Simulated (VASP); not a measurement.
# GaSb (Imm2) in VASP: notebook

Runs on GaSb. Level: PBEsol. Tasks: single point.

Program: VASP 6.6.1. These are calculated values, not measurements. Logs are shortened: lines on timing, memory, paths and dates and some standing lists are left out, and cuts for length are marked.

## Step 1: The cell of the first run

It takes space group Imm2 (No. 44, orthorhombic). The conventional cell has a = 4.296 Å, b = 4.365 Å, c = 6.173 Å, α = 90.00°, β = 90.00°, γ = 90.00°. Ga (site symmetry mm2) has 4 Sb at 2.65 to 2.66 Å within 3.5 Å. Within 3.5 Å of Sb (site symmetry mm2) lie 4 Ga at 2.65 to 2.66 Å.

## Step 2: Single point, PBEsol (strained cell)

INCAR reads:

```
ALGO = Normal
EDIFF = 1E-6
ENCUT = 500
GGA = PS
GGA_COMPAT = F
ISIF = 2
ISMEAR = 0
LASPH = T
LCHARG = T
LELF = T
LREAL = F
LVHAR = T
LWAVE = F
NBANDS = 16
NELM = 120
PREC = Accurate
SIGMA = 0.1
```

KPOINTS reads:

```
k-points
0
Gamma
  10 10 10
```

POSCAR reads:

```
GaSb
1.0
   -0.0244471592      3.0620066952      3.0864538544
    3.0620066952     -0.0244471592      3.0864538544
    3.0375595359      3.0375595359      0.0000000000
Ga Sb
1 1
Direct
   -0.0011379686     -0.0011379686      0.0011379686
    0.2511379686      0.2511379686      0.2488620314
```

Potentials or basis: VASP PAW PBE potentials, release 64 (Ga_d, Sb).

On the command line:

```
> cat potpaw_PBE.64/Ga_d/POTCAR potpaw_PBE.64/Sb/POTCAR > POTCAR
> mpirun -np 1 vasp_std > vasp.out
```

OUTCAR:

```text
EDIFF = 1E-6
   ENCUT = 500
   GGA = PS
   ISIF = 2
   ISMEAR = 0
   LASPH = T
   LREAL = F
   NELM = 120
   PREC = Accurate

 ion  position               nearest neighbor table
   1  0.999  0.999  0.001-   2 2.65   2 2.65   2 2.66   2 2.66
   2  0.251  0.251  0.249-   1 2.65   1 2.65   1 2.66   1 2.66

  LATTYP: Found a body centered orthorhombic cell.
 ALAT       =     4.2957578922
 B/A-ratio  =     1.0160965795
 C/A-ratio  =     1.4369775634

  Lattice vectors:

 A1 = (   0.0244471592,  -3.0620066952,  -3.0864538544)
 A2 = (  -0.0244471593,   3.0620066951,  -3.0864538544)
 A3 = (   3.0620066952,  -0.0244471592,   3.0864538544)

Analysis of symmetry for initial positions (statically):
=====================================================================
 Subroutine PRICEL returns:
 Original cell was already a primitive cell.

 Routine SETGRP: Setting up the symmetry group for a
 body centered orthorhombic supercell.

 Subroutine GETGRP returns: Found  4 space group operations
 (whereof  4 operations were pure point group operations)
 out of a pool of  8 trial point group operations.

The static configuration has the point symmetry C_2v.

Analysis of symmetry for dynamics (positions and initial velocities):
=====================================================================
 Subroutine PRICEL returns:
 Original cell was already a primitive cell.

 Routine SETGRP: Setting up the symmetry group for a
 body centered orthorhombic supercell.

 Subroutine GETGRP returns: Found  4 space group operations
 (whereof  4 operations were pure point group operations)
 out of a pool of  8 trial point group operations.

The dynamic configuration has the point symmetry C_2v.

 Subroutine INISYM returns: Found  4 space group operations
 (whereof  4 operations are pure point group operations),
 and found     1 'primitive' translations

----------------------------------------------------------------------------------------

                                     Primitive cell

  volume of cell :      57.8728

  direct lattice vectors                    reciprocal lattice vectors
    -0.024447159  3.062006695  3.086453854    -0.161998210  0.161998210  0.161998210
     3.062006695 -0.024447159  3.086453854     0.161998210 -0.161998210  0.161998210
     3.037559536  3.037559536  0.000000000     0.164605827  0.164605827 -0.161998210

  length of vectors
     4.347721249  4.347721249  4.295757892     0.280589131  0.280589131  0.283608139
[... 80 lines left out ...]
   NELM   =    120;   NELMIN=  2; NELMDL= -5     # of ELM steps
   EDIFF  = 0.1E-05   stopping-criterion for ELM
   LREAL  =      F    real-space projection
   EDIFFG = 0.1E-04   stopping-criterion for IOM
   NSW    =      0    number of steps for IOM
   IBRION =     -1    ionic relax: 0-MD 1-quasi-New 2-CG
   NFREE  =      0    steps in history (QN), initial steepest desc. (CG)
   ISIF   =      2    stress and relaxation
   ISYM   =      2    0-nonsym 1-usesym 2-fastsym
   POTIM  = 0.5000    time-step for ionic-motion
   TEBEG  =    0.0;   TEEND  =   0.0 temperature during run
   PSTRESS=    0.0 pullay stress
   NELECT =      18.0000    total number of electrons
   NUPDOWN=      -1.0000    fix difference up-down
   EMIN   =  10.00;   EMAX   =-10.00  energy-range for DOS
   EFERMI =   0.00;   METHOD = LEGACY
   ISMEAR =     0;   SIGMA  =   0.10  broadening in eV -4-tet -1-fermi 0-gaus
   EFERMI_NEDOS =   21; number of points for ismear=-14 and -15
   IALGO  =     38    algorithm
   IMIX   =      4    mixing-type and parameters
     AMIX     =   0.40;   BMIX     =  1.00
     AMIX_MAG =   1.60;   BMIX_MAG =  1.00
  volume/ion in A,a.u.               =      28.94       195.27
  Fermi-wavevector in a.u.,A,eV,Ry     =   1.109194  2.096073 16.739404  1.230312
  Thomas-Fermi vector in A             =   2.245731
   LORBIT       =      0    0 simple, 1 ext, 2 COOP (PROOUT), +10 PAW based schemes
   GGA     = PS    functional components
   LHFCALC =     F    Hartree Fock is set to
   AEXX    =    0.0000 exact exchange contribution
   IVDW    =     0    specifies the selected vdW correction
   LEPSILON=     F    determine dielectric tensor
   LRPA    =     F    only Hartree local field effects (RPA)
 non-spin polarized calculation
 Gauss-broadening in eV      SIGMA  =   0.10
  energy-cutoff  :      500.00
  volume of cell :       57.87
 maximum number of plane-waves:      1484
   NGX = 15   NGY = 15   NGZ = 15

 number of electron      17.9999994 magnetization

 Free energy of the ion-electron system (eV)
  ---------------------------------------------------
  ext. energy  EPLUGINS =         0.00000000
  ---------------------------------------------------
  free energy    TOTEN  =        -8.15007123 eV

  energy without entropy =       -8.14991497  energy(sigma->0) =       -8.14999310

 E-fermi :   4.6752     XC(G=0):  -9.2200

 val. band max:        4.6069045105   @ k =   0.0000   0.0000   0.0000
 cond. band min:       4.6993894009   @ k =   0.0000   0.0000   0.0000
 fundamental gap:      0.0924848904
 Fermi energy:         4.6752391009

 k-point     1 :       0.0000    0.0000    0.0000
  band No.  band energies     occupation
      1     -10.3556      2.00000
      2     -10.3546      2.00000
      3     -10.3545      2.00000
      4     -10.3067      2.00000
      5     -10.3058      2.00000
      6      -6.8078      2.00000
[... 433 lines left out ...]
      3     -10.3363      2.00000
      4     -10.3137      2.00000
      5     -10.3038      2.00000
      6      -5.2340      2.00000
[... 8 lines left out ...]
     15      14.8858      0.00000
     16      14.9641      0.00000

 [... further k-points ...]

------------------------ aborting loop because EDIFF is reached ----------------------------------------

  FORCE on cell =-STRESS in cart. coord.  units (eV):
  Direction    XX          YY          ZZ          XY          YZ          ZX
  --------------------------------------------------------------------------------------
  -------------------------------------------------------------------------------------
  Total       -0.1769921     -0.1769921     -0.3064298      0.2226710     -0.0000000     -0.0000000
  in kB       -4.8999318     -4.8999318     -8.4833473      6.1645297     -0.0000000     -0.0000000
  external PRESSURE =      -6.0944036 kB  Pullay stress =       0.0000000 kB

 VOLUME and BASIS-vectors are now :
 -----------------------------------------------------------------------------
  energy-cutoff  :      500.00
  volume of cell :       57.87
      direct lattice vectors                 reciprocal lattice vectors
    -0.024447159  3.062006695  3.086453854    -0.161998210  0.161998210  0.161998210
     3.062006695 -0.024447159  3.086453854     0.161998210 -0.161998210  0.161998210
     3.037559536  3.037559536  0.000000000     0.164605827  0.164605827 -0.161998210

 POSITION                                       TOTAL-FORCE (eV/Angst)
 -----------------------------------------------------------------------------------
      3.03756      3.03756      6.16588        -0.000000     -0.000000     -0.001139
      1.51878      1.51878      1.55025         0.000000      0.000000      0.001139
 -----------------------------------------------------------------------------------
    total drift:                               -0.000000     -0.000000      0.000613

  FREE ENERGIE OF THE ION-ELECTRON SYSTEM (eV)
  ---------------------------------------------------
  free  energy   TOTEN  =        -8.1500712325 eV

  energy  without entropy=       -8.1499149662  energy(sigma->0) =       -8.14999310
```

OSZICAR:

```text
N       E                     dE             d eps       ncg     rms          rms(c)
DAV:   1     0.814009453605E+02    0.81401E+02   -0.84869E+03  5544   0.135E+03
DAV:   2    -0.189402433217E+01   -0.83295E+02   -0.80267E+02  6504   0.294E+02
DAV:   3    -0.813491643176E+01   -0.62409E+01   -0.62280E+01  6672   0.644E+01
DAV:   4    -0.824491083937E+01   -0.10999E+00   -0.10998E+00  6848   0.961E+00
DAV:   5    -0.824740589653E+01   -0.24951E-02   -0.24950E-02  6984   0.128E+00    0.308E+00
DAV:   6    -0.817495287551E+01    0.72453E-01   -0.83647E-02  7520   0.486E+00    0.180E+00
DAV:   7    -0.814976319344E+01    0.25190E-01   -0.41186E-02  6896   0.182E+00    0.362E-01
DAV:   8    -0.814978250383E+01   -0.19310E-04   -0.47761E-03  7280   0.808E-01    0.979E-02
DAV:   9    -0.815006793210E+01   -0.28543E-03   -0.45505E-04  6376   0.166E-01    0.369E-02
DAV:  10    -0.815006176702E+01    0.61651E-05   -0.19862E-05  7216   0.377E-02    0.108E-02
DAV:  11    -0.815007111914E+01   -0.93521E-05   -0.12489E-05  6432   0.244E-02    0.453E-03
DAV:  12    -0.815007123246E+01   -0.11332E-06   -0.49864E-07  5856   0.715E-03
   1 F= -.81500712E+01 E0= -.81499931E+01  d E =-.156266E-03
```

stdout:

```text
POSCAR found type information on POSCAR GaSb
 POSCAR found :  2 types and       2 ions
 scaLAPACK will be used
 -----------------------------------------------------------------------------
|                                                                             |
|                                                                             |
|     You enforced a specific xc type in the INCAR file but a different       |
|     I HOPE YOU KNOW WHAT YOU ARE DOING!                                     |
|                                                                             |
 -----------------------------------------------------------------------------

 LDA part: xc-table for (Slater+PW92), standard interpolation
 POSCAR, INCAR and KPOINTS ok, starting setup
 FFT: planning ... GRIDC
 FFT: planning ... GRID_SOFT
 FFT: planning ... GRID
 WAVECAR not read
 entering main loop
```

Run time: 100 s. Hardware: 1 thread of Intel Xeon 8481C, shared host; peak memory 0.29 GiB.

Results:

```
Free energy            : -8.1501 eV
Pressure               : -0.6 GPa
Band gap on the k mesh : 0.09 eV
```

Stress tensor (GPa, compression positive):
```
-0.49  0.62  0.00
 0.62 -0.49  0.00
 0.00  0.00 -0.85
```

Caveat: the cell differs from its parent crystal (strained cell); semilocal functionals underestimate gaps, and a narrow one can read as zero; the PAW data sets were made with another functional, which shifts forces and pressure a little; spin-orbit coupling is left out, which moves the levels of the heavy elements. A k mesh can miss the band edges.

## Step 3: Single point, PBEsol (strained cell)

INCAR reads:

```
SYSTEM = GaSb
PREC = Accurate
ENCUT = 500
EDIFF = 1E-6
ISMEAR = 0
SIGMA = 0.1
LREAL = .FALSE.
LASPH = .TRUE.
NELM = 120
ALGO = Normal
ISIF = 2
LWAVE = .FALSE.
LCHARG = .TRUE.
GGA = PS
LELF = .TRUE.
LVHAR = .TRUE.
NBANDS = 16
GGA_COMPAT = .FALSE.
```

KPOINTS reads:

```
Automatic mesh
0
G
  10 10 10
  0 0 0
```

POSCAR reads:

```
GaSb
1.0
   -0.0239507410      3.0625031134      3.0864538544
    3.0625031134     -0.0239507410      3.0864538544
    3.0385523724      3.0385523724      0.0000000000
Ga Sb
1 1
Direct
   -0.0011379686     -0.0011379686      0.0011379686
    0.2511379686      0.2511379686      0.2488620314
```

Potentials or basis: VASP PAW PBE potentials, release 64 (Ga_d, Sb).

On the command line:

```
> cat potpaw_PBE.64/Ga_d/POTCAR potpaw_PBE.64/Sb/POTCAR > POTCAR
> mpirun -np 1 vasp_std > vasp.out
```

OUTCAR:

```text
SYSTEM = GaSb
   PREC = Accurate
   ENCUT = 500
   EDIFF = 1E-6
   ISMEAR = 0
   LREAL = .FALSE.
   LASPH = .TRUE.
   NELM = 120
   ISIF = 2
   GGA = PS

 ion  position               nearest neighbor table
   1  0.999  0.999  0.001-   2 2.65   2 2.65   2 2.66   2 2.66
   2  0.251  0.251  0.249-   1 2.65   1 2.65   1 2.66   1 2.66

  LATTYP: Found a body centered orthorhombic cell.
 ALAT       =     4.2971619750
 B/A-ratio  =     1.0157645734
 C/A-ratio  =     1.4365080359

  Lattice vectors:

 A1 = (   0.0239507410,  -3.0625031134,  -3.0864538544)
 A2 = (  -0.0239507410,   3.0625031134,  -3.0864538544)
 A3 = (   3.0625031134,  -0.0239507410,   3.0864538544)

Analysis of symmetry for initial positions (statically):
=====================================================================
 Subroutine PRICEL returns:
 Original cell was already a primitive cell.

 Routine SETGRP: Setting up the symmetry group for a
 body centered orthorhombic supercell.

 Subroutine GETGRP returns: Found  4 space group operations
 (whereof  4 operations were pure point group operations)
 out of a pool of  8 trial point group operations.

The static configuration has the point symmetry C_2v.

Analysis of symmetry for dynamics (positions and initial velocities):
=====================================================================
 Subroutine PRICEL returns:
 Original cell was already a primitive cell.

 Routine SETGRP: Setting up the symmetry group for a
 body centered orthorhombic supercell.

 Subroutine GETGRP returns: Found  4 space group operations
 (whereof  4 operations were pure point group operations)
 out of a pool of  8 trial point group operations.

The dynamic configuration has the point symmetry C_2v.

 Subroutine INISYM returns: Found  4 space group operations
 (whereof  4 operations are pure point group operations),
 and found     1 'primitive' translations

[... 112 lines left out ...]
   IMIX   =      4    mixing-type and parameters
     AMIX     =   0.40;   BMIX     =  1.00
     AMIX_MAG =   1.60;   BMIX_MAG =  1.00
  volume/ion in A,a.u.               =      28.95       195.34
  Fermi-wavevector in a.u.,A,eV,Ry     =   1.109073  2.095845 16.735758  1.230043
  Thomas-Fermi vector in A             =   2.245608
   LORBIT       =      0    0 simple, 1 ext, 2 COOP (PROOUT), +10 PAW based schemes
   GGA     = PS    functional components
   LHFCALC =     F    Hartree Fock is set to
   AEXX    =    0.0000 exact exchange contribution
   IVDW    =     0    specifies the selected vdW correction
   LEPSILON=     F    determine dielectric tensor
   LRPA    =     F    only Hartree local field effects (RPA)
 non-spin polarized calculation
 Gauss-broadening in eV      SIGMA  =   0.10
  energy-cutoff  :      500.00
  volume of cell :       57.89
 maximum number of plane-waves:      1484
   NGX = 15   NGY = 15   NGZ = 15

 number of electron      17.9999994 magnetization

 Free energy of the ion-electron system (eV)
  ---------------------------------------------------
  ext. energy  EPLUGINS =         0.00000000
  ---------------------------------------------------
  free energy    TOTEN  =        -8.15007978 eV

  energy without entropy =       -8.14992337  energy(sigma->0) =       -8.15000158

 E-fermi :   4.6713     XC(G=0):  -9.2186

 val. band max:        4.6031265120   @ k =   0.0000   0.0000   0.0000
 cond. band min:       4.6952517775   @ k =   0.0000   0.0000   0.0000
 fundamental gap:      0.0921252655
 Fermi energy:         4.6713492941

 k-point     1 :       0.0000    0.0000    0.0000
  band No.  band energies     occupation
      1     -10.3582      2.00000
      2     -10.3573      2.00000
      3     -10.3572      2.00000
      4     -10.3094      2.00000
      5     -10.3086      2.00000
      6      -6.8088      2.00000
[... 433 lines left out ...]
      3     -10.3390      2.00000
      4     -10.3164      2.00000
      5     -10.3065      2.00000
      6      -5.2355      2.00000
[... 8 lines left out ...]
     15      14.8821      0.00000
     16      14.9589      0.00000

 [... further k-points ...]

------------------------ aborting loop because EDIFF is reached ----------------------------------------

  FORCE on cell =-STRESS in cart. coord.  units (eV):
  Direction    XX          YY          ZZ          XY          YZ          ZX
  --------------------------------------------------------------------------------------
  -------------------------------------------------------------------------------------
  Total       -0.1838087     -0.1838087     -0.3106582      0.2159910      0.0000000      0.0000000
  in kB       -5.0869828     -5.0869828     -8.5975964      5.9776436      0.0000000      0.0000000
  external PRESSURE =      -6.2571873 kB  Pullay stress =       0.0000000 kB

 VOLUME and BASIS-vectors are now :
 -----------------------------------------------------------------------------
  energy-cutoff  :      500.00
  volume of cell :       57.89
      direct lattice vectors                 reciprocal lattice vectors
    -0.023950741  3.062503113  3.086453854    -0.161998210  0.161998210  0.161998210
     3.062503113 -0.023950741  3.086453854     0.161998210 -0.161998210  0.161998210
     3.038552372  3.038552372  0.000000000     0.164552043  0.164552043 -0.161998210

 POSITION                                       TOTAL-FORCE (eV/Angst)
 -----------------------------------------------------------------------------------
      3.03855      3.03855      6.16588        -0.000000     -0.000000      0.001136
      1.51928      1.51928      1.55025         0.000000      0.000000     -0.001136
 -----------------------------------------------------------------------------------
    total drift:                               -0.000000     -0.000000      0.000603

  FREE ENERGIE OF THE ION-ELECTRON SYSTEM (eV)
  ---------------------------------------------------
  free  energy   TOTEN  =        -8.1500797840 eV

  energy  without entropy=       -8.1499233720  energy(sigma->0) =       -8.15000158
```

OSZICAR:

```text
N       E                     dE             d eps       ncg     rms          rms(c)
DAV:   1     0.806115099835E+02    0.80612E+02   -0.84730E+03  5560   0.135E+03
DAV:   2    -0.190728141146E+01   -0.82519E+02   -0.79485E+02  6464   0.290E+02
DAV:   3    -0.813413352518E+01   -0.62269E+01   -0.62127E+01  6616   0.644E+01
DAV:   4    -0.824465960381E+01   -0.11053E+00   -0.11051E+00  6800   0.959E+00
DAV:   5    -0.824733580182E+01   -0.26762E-02   -0.26761E-02  7200   0.131E+00    0.308E+00
DAV:   6    -0.817493639764E+01    0.72399E-01   -0.83793E-02  7496   0.486E+00    0.180E+00
DAV:   7    -0.814977191350E+01    0.25164E-01   -0.41144E-02  6920   0.182E+00    0.362E-01
DAV:   8    -0.814979094618E+01   -0.19033E-04   -0.47564E-03  7256   0.806E-01    0.982E-02
DAV:   9    -0.815007663006E+01   -0.28568E-03   -0.45207E-04  6336   0.165E-01    0.372E-02
DAV:  10    -0.815007034663E+01    0.62834E-05   -0.19623E-05  7184   0.373E-02    0.112E-02
DAV:  11    -0.815007967343E+01   -0.93268E-05   -0.12570E-05  6416   0.245E-02    0.454E-03
DAV:  12    -0.815007978395E+01   -0.11053E-06   -0.49601E-07  5896   0.705E-03
   1 F= -.81500798E+01 E0= -.81500016E+01  d E =-.156412E-03
```

stdout:

```text
POSCAR found type information on POSCAR GaSb
 POSCAR found :  2 types and       2 ions
 scaLAPACK will be used
 -----------------------------------------------------------------------------
|                                                                             |
|                                                                             |
|     You enforced a specific xc type in the INCAR file but a different       |
|     I HOPE YOU KNOW WHAT YOU ARE DOING!                                     |
|                                                                             |
 -----------------------------------------------------------------------------

 LDA part: xc-table for (Slater+PW92), standard interpolation
 POSCAR, INCAR and KPOINTS ok, starting setup
 FFT: planning ... GRIDC
 FFT: planning ... GRID_SOFT
 FFT: planning ... GRID
 WAVECAR not read
 entering main loop
```

Run time: 1.8 min. Hardware: 1 thread of Intel Xeon 8481C, shared host; peak memory 0.29 GiB.

Results:

```yaml
Free_energy: -8.1501 eV
Pressure: -0.6 GPa
Band_gap_on_the_k_mesh: 0.09 eV
```

Caveat: the cell differs from its parent crystal (strained cell); semilocal functionals underestimate gaps, and a narrow one can read as zero; the PAW data sets were made with another functional, which shifts forces and pressure a little; spin-orbit coupling is left out, which moves the levels of the heavy elements.
